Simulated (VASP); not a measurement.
# HfH3 in VASP: further runs

The runs below take HfH3 through single point, molecular dynamics, with PBEsol.

All numbers are computed with VASP 6.6.1; they aren't measurements. Logs are shortened: lines on timing, memory, paths and dates and some standing lists are left out, and cuts for length are marked.

## 1. The cell of the first run

The typed cell holds 8 atoms: a = 4.749 Å, b = 4.749 Å, c = 3.203 Å, α = 90.00°, β = 90.00°, γ = 120.00°.

## 2. Single point, PBEsol

The input, INCAR:

```
  PREC = Accurate
  ENCUT = 520
  EDIFF = 1E-7
  ISMEAR = 1
  SIGMA = 0.05
  LREAL = F
  LASPH = T
  NELM = 80
  ALGO = Normal
  ISIF = 2
  LWAVE = F
  LCHARG = T
  GGA = PS
  LELF = T
  LVHAR = T
  NBANDS = 23
```

The input, KPOINTS:

```
regular mesh
0
Gamma
  2 2 3
```

The input, POSCAR:

```
HfH3
1.0
    4.7492681100      0.0000000000      0.0000000000
   -2.3746340600      4.1129868400      0.0000000000
    0.0000000000      0.0000000000      3.2032700000
Hf H
2 6
Direct
    0.6665050872      0.3328649114      0.2497641473
    0.3334684062      0.6670441960      0.7503607251
    0.3652915959      0.1839398057      0.7451029729
    0.8189726632      0.1796414695      0.7323182248
    0.8215918288      0.6531902738      0.7575852176
    0.6335656795      0.8144001258      0.2665154670
    0.1853945093      0.8202401640      0.2330911849
    0.1798581998      0.3646683197      0.2432857674
```

Potentials or basis: VASP PAW PBE potentials, release 64 (Hf_pv, H).

The run is started by

```bash
$ cat potpaw_PBE.64/Hf_pv/POTCAR potpaw_PBE.64/H/POTCAR > POTCAR
$ mpirun -np 1 vasp_std > vasp.out
```

OUTCAR:

```text
PREC = Accurate
   ENCUT = 520
   EDIFF = 1E-7
   ISMEAR = 1
   LREAL = F
   LASPH = T
   NELM = 80
   ISIF = 2
   GGA = PS

 ion  position               nearest neighbor table
   1  0.667  0.333  0.250-   4 1.99   3 2.01   3 2.04   5 2.05   4 2.08   5 2.09   7 2.36   8 2.37
                             6 2.37   2 3.17   2 3.17   2 3.18   2 3.18   2 3.18   2 3.18
   2  0.333  0.667  0.750-   6 1.98   7 1.98   8 2.01   8 2.05   6 2.06   7 2.07   5 2.35   4 2.37
                             3 2.37   1 3.17   1 3.17   1 3.18   1 3.18   1 3.18   1 3.18
   3  0.365  0.184  0.745-   1 2.01   1 2.04   2 2.37
   4  0.819  0.180  0.732-   1 1.99   1 2.08   2 2.37
   5  0.822  0.653  0.758-   1 2.05   1 2.09   2 2.35
   6  0.634  0.814  0.267-   2 1.98   2 2.06   1 2.37
   7  0.185  0.820  0.233-   2 1.98   2 2.07   1 2.36
   8  0.180  0.365  0.243-   2 2.01   2 2.05   1 2.37

  LATTYP: Found a hexagonal cell.
 ALAT       =     4.7492681100
 C/A-ratio  =     0.6744765563

  Lattice vectors:

 A1 = (   4.7492681100,   0.0000000000,   0.0000000000)
 A2 = (  -2.3746340600,   4.1129868400,   0.0000000000)
 A3 = (   0.0000000000,   0.0000000000,   3.2032700000)

Analysis of symmetry for initial positions (statically):
=====================================================================
 Subroutine PRICEL returns:
 Original cell was already a primitive cell.

 Routine SETGRP: Setting up the symmetry group for a
 hexagonal supercell.

 Subroutine GETGRP returns: Found  1 space group operations
 (whereof  1 operations were pure point group operations)
 out of a pool of 24 trial point group operations.

The static configuration has the point symmetry C_1 .

Analysis of symmetry for dynamics (positions and initial velocities):
=====================================================================
 Subroutine PRICEL returns:
 Original cell was already a primitive cell.

 Routine SETGRP: Setting up the symmetry group for a
 hexagonal supercell.

 Subroutine GETGRP returns: Found  1 space group operations
 (whereof  1 operations were pure point group operations)
 out of a pool of 24 trial point group operations.

The dynamic configuration has the point symmetry C_1 .

 Subroutine INISYM returns: Found  1 space group operations
 (whereof  1 operations are pure point group operations),
 and found     1 'primitive' translations

----------------------------------------------------------------------------------------

                                     Primitive cell

  volume of cell :      62.5716

  direct lattice vectors                    reciprocal lattice vectors
     4.749268110  0.000000000  0.000000000     0.210558759  0.121566156  0.000000000
    -2.374634060  4.112986840  0.000000000     0.000000000  0.243132312  0.000000000
     0.000000000  0.000000000  3.203270000     0.000000000  0.000000000  0.312180990

  length of vectors
     4.749268110  4.749268119  3.203270000     0.243132313  0.243132312  0.312180990

  position of ions in fractional coordinates (direct lattice)
     0.666505087  0.332864911  0.249764147
     0.333468406  0.667044196  0.750360725
     0.365291596  0.183939806  0.745102973
     0.818972663  0.179641469  0.732318225
     0.821591829  0.653190274  0.757585218
     0.633565680  0.814400126  0.266515467
     0.185394509  0.820240164  0.233091185
     0.179858200  0.364668320  0.243285767

  ion indices of the primitive-cell ions
   primitive index   ion index
                 1           1
                 2           2
                 3           3
                 4           4
                 5           5
                 6           6
                 7           7
                 8           8

----------------------------------------------------------------------------------------

 KPOINTS: regular mesh

Automatic generation of k-mesh.
 Grid dimensions read from file:
 generate k-points for:    2    2    3

 Generating k-lattice:

  Cartesian coordinates                     Fractional coordinates (reciprocal lattice)
     0.105279380  0.060783078  0.000000000     0.500000000  0.000000000  0.000000000
     0.000000000  0.121566156  0.000000000     0.000000000  0.500000000  0.000000000
     0.000000000  0.000000000  0.104060330     0.000000000  0.000000000  0.333333333

  Length of vectors
     0.121566156  0.121566156  0.104060330

  Shift w.r.t. Gamma in fractional coordinates (k-lattice)
     0.000000000  0.000000000  0.000000000

 Subroutine IBZKPT returns following result:
 ===========================================

 Found      8 irreducible k-points:

 Following reciprocal coordinates:
            Coordinates               Weight
  0.000000  0.000000  0.000000      1.000000
  0.500000  0.000000  0.000000      1.000000
  0.000000  0.500000  0.000000      1.000000
  0.500000  0.500000  0.000000      1.000000
  0.000000  0.000000  0.333333      2.000000
  0.500000  0.000000  0.333333      2.000000
  0.000000  0.500000  0.333333      2.000000
  0.500000  0.500000  0.333333      2.000000
   k-points           NKPTS =      8   k-points in BZ     NKDIM =      8   number of bands    NBANDS=     23
   number of dos      NEDOS =    301   number of ions     NIONS =      8
   total plane-waves  NPLWV =  31104
   dimension x,y,z NGX =    36 NGY =   36 NGZ =   24
   dimension x,y,z NGXF=    72 NGYF=   72 NGZF=   48
   ions per type =               2   6
   NGX,Y,Z   is equivalent  to a cutoff of  12.60, 12.60, 12.46 a.u.
   NGXF,Y,Z  is equivalent  to a cutoff of  25.20, 25.20, 24.91 a.u.
 SYSTEM =  unknown system
   PREC   = accura    normal or accurate (medium, high low for compatibility)
   ISTART =      0    job   : 0-new  1-cont  2-samecut
   ICHARG =      2    charge: 1-file 2-atom 10-const
   ISPIN  =      1    spin polarized calculation?
   LNONCOLLINEAR =      F non collinear calculations
   LSORBIT =      F    spin-orbit coupling
   LASPH  =      T    aspherical Exc in radial PAW
   ENCUT  =  520.0 eV  38.22 Ry    6.18 a.u.   8.83  8.83  5.96*2*pi/ulx,y,z
   NELM   =     80;   NELMIN=  2; NELMDL= -5     # of ELM steps
   EDIFF  = 0.1E-06   stopping-criterion for ELM
   LREAL  =      F    real-space projection
   EDIFFG = 0.1E-05   stopping-criterion for IOM
   NSW    =      0    number of steps for IOM
   IBRION =     -1    ionic relax: 0-MD 1-quasi-New 2-CG
   NFREE  =      0    steps in history (QN), initial steepest desc. (CG)
   ISIF   =      2    stress and relaxation
   ISYM   =      2    0-nonsym 1-usesym 2-fastsym
   POTIM  = 0.5000    time-step for ionic-motion
   TEBEG  =    0.0;   TEEND  =   0.0 temperature during run
   PSTRESS=    0.0 pullay stress
   NELECT =      26.0000    total number of electrons
   NUPDOWN=      -1.0000    fix difference up-down
   EMIN   =  10.00;   EMAX   =-10.00  energy-range for DOS
   EFERMI =   0.00;   METHOD = LEGACY
   ISMEAR =     1;   SIGMA  =   0.05  broadening in eV -4-tet -1-fermi 0-gaus
   EFERMI_NEDOS =   21; number of points for ismear=-14 and -15
   IALGO  =     38    algorithm
   IMIX   =      4    mixing-type and parameters
     AMIX     =   0.40;   BMIX     =  1.00
     AMIX_MAG =   1.60;   BMIX_MAG =  1.00
  volume/ion in A,a.u.               =       7.82        52.78
  Fermi-wavevector in a.u.,A,eV,Ry     =   1.221631  2.308548 20.305099  1.492383
  Thomas-Fermi vector in A             =   2.356807
   LORBIT       =      0    0 simple, 1 ext, 2 COOP (PROOUT), +10 PAW based schemes
   GGA     = PS    functional components
   LHFCALC =     F    Hartree Fock is set to
   AEXX    =    0.0000 exact exchange contribution
   IVDW    =     0    specifies the selected vdW correction
   LEPSILON=     F    determine dielectric tensor
   LRPA    =     F    only Hartree local field effects (RPA)
 non-spin polarized calculation
 Methfessel and Paxton  Order N= 1 SIGMA  =   0.05
  energy-cutoff  :      520.00
  volume of cell :       62.57
 maximum number of plane-waves:      1686
 NGX is ok and might be reduce to    36
   NGX = 17   NGY = 17   NGZ = 11

 number of electron      26.0000000 magnetization

 Free energy of the ion-electron system (eV)
  ---------------------------------------------------
  ext. energy  EPLUGINS =         0.00000000
  ---------------------------------------------------
  free energy    TOTEN  =       -43.18312311 eV

  energy without entropy =      -43.18337044  energy(sigma->0) =      -43.18320555

 E-fermi :   3.7822     XC(G=0): -11.0705

 val. band max:        3.6348492339   @ k =   0.0000   0.5000   0.0000
 cond. band min:       3.8243353315   @ k =   0.0000   0.0000   0.0000
 fundamental gap:      0.1894860975
 Fermi energy:         3.7822022370

 k-point     1 :       0.0000    0.0000    0.0000
  band No.  band energies     occupation
      1     -27.0891      2.00000
      2     -27.0840      2.00000
      3     -26.8053      2.00000
      4     -26.6889      2.00000
      5     -26.6862      2.00000
      6     -26.5723      2.00000
[... 15 lines left out ...]
     22      11.7717      0.00000
     23      11.9529      0.00000

 k-point     2 :       0.5000    0.0000    0.0000
  band No.  band energies     occupation
      1     -27.1446      2.00000
      2     -27.0229      2.00000
      3     -26.7760      2.00000
      4     -26.7349      2.00000
      5     -26.6438      2.00000
      6     -26.6347      2.00000
[... 15 lines left out ...]
     22      10.8038      0.00000
     23      11.7007      0.00000

 k-point     3 :       0.0000    0.5000    0.0000
  band No.  band energies     occupation
      1     -27.1412      2.00000
      2     -27.0276      2.00000
      3     -26.7755      2.00000
      4     -26.7336      2.00000
      5     -26.6457      2.00000
      6     -26.6333      2.00000
[... 15 lines left out ...]
     22      10.8768      0.00000
     23      11.6835      0.00000

 k-point     4 :       0.5000    0.5000    0.0000
  band No.  band energies     occupation
      1     -27.1425      2.00000
      2     -27.0256      2.00000
      3     -26.7777      2.00000
      4     -26.7348      2.00000
      5     -26.6444      2.00000
      6     -26.6319      2.00000
[... 15 lines left out ...]
     22      10.8441      0.00000
     23      11.6992      0.00000

 k-point     5 :       0.0000    0.0000    0.3333
  band No.  band energies     occupation
      1     -27.1023      2.00000
      2     -26.9886      2.00000
      3     -26.9493      2.00000
      4     -26.9451      2.00000
      5     -26.7422      2.00000
      6     -26.7395      2.00000
[... 15 lines left out ...]
     22      10.7977      0.00000
     23      10.8155      0.00000

 k-point     6 :       0.5000    0.0000    0.3333
  band No.  band energies     occupation
      1     -27.1920      2.00000
      2     -27.1345      2.00000
      3     -26.9792      2.00000
      4     -26.7820      2.00000
      5     -26.7183      2.00000
      6     -26.6776      2.00000
[... 15 lines left out ...]
     22      11.3629      0.00000
     23      11.6497      0.00000

 k-point     7 :       0.0000    0.5000    0.3333
  band No.  band energies     occupation
      1     -27.1955      2.00000
      2     -27.1349      2.00000
      3     -26.9760      2.00000
      4     -26.7819      2.00000
      5     -26.7161      2.00000
      6     -26.6789      2.00000
[... 15 lines left out ...]
     22      11.3841      0.00000
     23      11.5213      0.00000

 k-point     8 :       0.5000    0.5000    0.3333
  band No.  band energies     occupation
      1     -27.1934      2.00000
      2     -27.1344      2.00000
      3     -26.9771      2.00000
      4     -26.7829      2.00000
      5     -26.7160      2.00000
      6     -26.6797      2.00000
[... 15 lines left out ...]
     22      11.3810      0.00000
     23      11.6245      0.00000

------------------------ aborting loop because EDIFF is reached ----------------------------------------

  FORCE on cell =-STRESS in cart. coord.  units (eV):
  Direction    XX          YY          ZZ          XY          YZ          ZX
  --------------------------------------------------------------------------------------
  -------------------------------------------------------------------------------------
  Total       -0.0398988     -0.4547768     -2.0919130      0.0899016     -0.3869358     -0.3043538
  in kB       -1.0216294    -11.6447821    -53.5644507      2.3019730     -9.9076790     -7.7931281
  external PRESSURE =     -22.0769541 kB  Pullay stress =       0.0000000 kB

 VOLUME and BASIS-vectors are now :
 -----------------------------------------------------------------------------
  energy-cutoff  :      520.00
  volume of cell :       62.57
      direct lattice vectors                 reciprocal lattice vectors
     4.749268110  0.000000000  0.000000000     0.210558759  0.121566156  0.000000000
    -2.374634060  4.112986840  0.000000000     0.000000000  0.243132312  0.000000000
     0.000000000  0.000000000  3.203270000     0.000000000  0.000000000  0.312180990

 POSITION                                       TOTAL-FORCE (eV/Angst)
 -----------------------------------------------------------------------------------
      2.37498      1.36907      0.80006         0.025370      0.241691     -0.177054
     -0.00026      2.74354      2.40361         0.007022     -0.045610     -0.123679
      1.29808      0.75654      2.38677        -0.117678     -0.039503      0.037697
      3.46294      0.73886      2.34581         0.044615      0.008508      0.331155
      2.35087      2.68656      2.42675         0.052919     -0.230207     -0.136363
      1.07507      3.34962      0.85372         0.138878      0.101514     -0.349854
     -1.06728      3.37364      0.74665        -0.138214      0.092455      0.329799
     -0.01176      1.49988      0.77931        -0.012913     -0.128848      0.088298
 -----------------------------------------------------------------------------------
    total drift:                               -0.000016     -0.000002      0.000010

  FREE ENERGIE OF THE ION-ELECTRON SYSTEM (eV)
  ---------------------------------------------------
  free  energy   TOTEN  =       -43.1831231073 eV

  energy  without entropy=      -43.1833704389  energy(sigma->0) =      -43.18320555
```

It took 14 s on 1 thread of AMD EPYC 7R13 (Zen 3), shared host; peak memory 0.14 GiB.

Results:

- Free energy: -43.1831 eV
- Pressure: -2.2 GPa
- Largest force: 0.390 eV/Å
- Band gap on the k mesh: zero (band 13 reaches 6.13 eV, above the bottom of band 14 at 3.62 eV)

Forces on the atoms (eV/Å):
```
Hf   0.025  0.242 -0.177
Hf   0.007 -0.046 -0.124
H   -0.118 -0.040  0.038
H    0.045  0.009  0.331
H    0.053 -0.230 -0.136
H    0.139  0.102 -0.350
H   -0.138  0.092  0.330
H   -0.013 -0.129  0.088
```

Levels at points of the mesh, in eV from the Fermi level:
```tsv
k point	band 11	band 12	band 13	band 14	band 15	band 16
(0.00, 0.00, 0.00)	-2.14	-2.07	0.04	1.67	1.68	3.27
(0.50, 0.00, 0.00)	-1.31	-1.07	-0.24	-0.16	1.21	1.59
(0.00, 0.50, 0.00)	-1.47	-1.09	-0.23	-0.15	1.20	1.59
(0.50, 0.50, 0.00)	-1.38	-1.04	-0.22	-0.16	1.20	1.58
```

Caveat: the k points lie up to 0.76 Å⁻¹ apart; the PAW data sets were made with another functional, which shifts forces and pressure a little; spin-orbit coupling is left out, which moves the levels of the heavy elements.

## 3. Single point, PBEsol

The input, INCAR:

```
SYSTEM = HfH3
PREC = Accurate
ENCUT = 520
EDIFF = 1E-7
ISMEAR = 1
SIGMA = 0.05
LREAL = .FALSE.
LASPH = .TRUE.
NELM = 80
ALGO = Normal
ISIF = 2
LWAVE = .FALSE.
LCHARG = .TRUE.
GGA = PS
LELF = .TRUE.
LVHAR = .TRUE.
NBANDS = 23
```

The input, KPOINTS:

```
Automatic mesh
0
G
  2 2 3
  0 0 0
```

The input, POSCAR:

```
HfH3
1.0
    4.7492681100      0.0000000000      0.0000000000
   -2.3746340600      4.1129868400      0.0000000000
    0.0000000000      0.0000000000      3.2032700000
Hf H
2 6
Direct
    0.6663626620      0.3324314065      0.2494937985
    0.3336038445      0.6674174041      0.7506972562
    0.3650125206      0.1857239106      0.7415637770
    0.8201905342      0.1783039987      0.7259016567
    0.8225382569      0.6624686891      0.7605362645
    0.6339725134      0.8125885470      0.2711510425
    0.1876866593      0.8241127754      0.2273676587
    0.1765092054      0.3635720361      0.2396176407
```

Potentials or basis: VASP PAW PBE potentials, release 64 (Hf_pv, H).

The run is started by

```bash
$ cat potpaw_PBE.64/Hf_pv/POTCAR potpaw_PBE.64/H/POTCAR > POTCAR
$ mpirun -np 1 vasp_std > vasp.out
```

It took 14 s on 1 thread of AMD EPYC 7R13 (Zen 3), shared host; peak memory 0.14 GiB.

It converged, with:

```yaml
Free_energy: -43.1473 eV
Pressure: -2.5 GPa
Largest_force: 0.475 eV/Å
Band_gap_on_the_k_mesh: zero (band 13 reaches 6.10 eV, above the bottom of band 14 at 3.63 eV)
```

Forces in eV/Å, atoms in the order of the input:
```
Hf   0.029  0.367 -0.274
Hf   0.016 -0.079 -0.195
H   -0.111 -0.018  0.081
H   -0.005  0.040  0.437
H    0.097 -0.406 -0.170
H    0.124  0.101 -0.447
H   -0.122  0.091  0.431
H   -0.026 -0.097  0.139
```

Stress tensor (GPa, compression positive):
```
-0.11  0.38 -1.05
 0.38 -1.64 -1.36
-1.05 -1.36 -5.73
```

Levels at points of the mesh, in eV from the Fermi level:
```csv
k point,band 10,band 11,band 12,band 13,band 14,band 15,band 16,band 17
"(0.00, 0.00, 0.00)",-5.05,-2.15,-2.04,0.04,1.67,1.68,3.25,3.31
"(0.50, 0.00, 0.00)",-4.16,-1.29,-1.02,-0.24,-0.16,1.21,1.59,2.85
"(0.00, 0.50, 0.00)",-4.16,-1.50,-1.09,-0.24,-0.13,1.21,1.59,3.19
"(0.50, 0.50, 0.00)",-4.20,-1.38,-1.01,-0.20,-0.15,1.20,1.58,3.07
```

Caveat: the k points lie up to 0.76 Å⁻¹ apart; the PAW data sets were made with another functional, which shifts forces and pressure a little; spin-orbit coupling is left out, which moves the levels of the heavy elements.

(Part 1 of 2 ends here.)
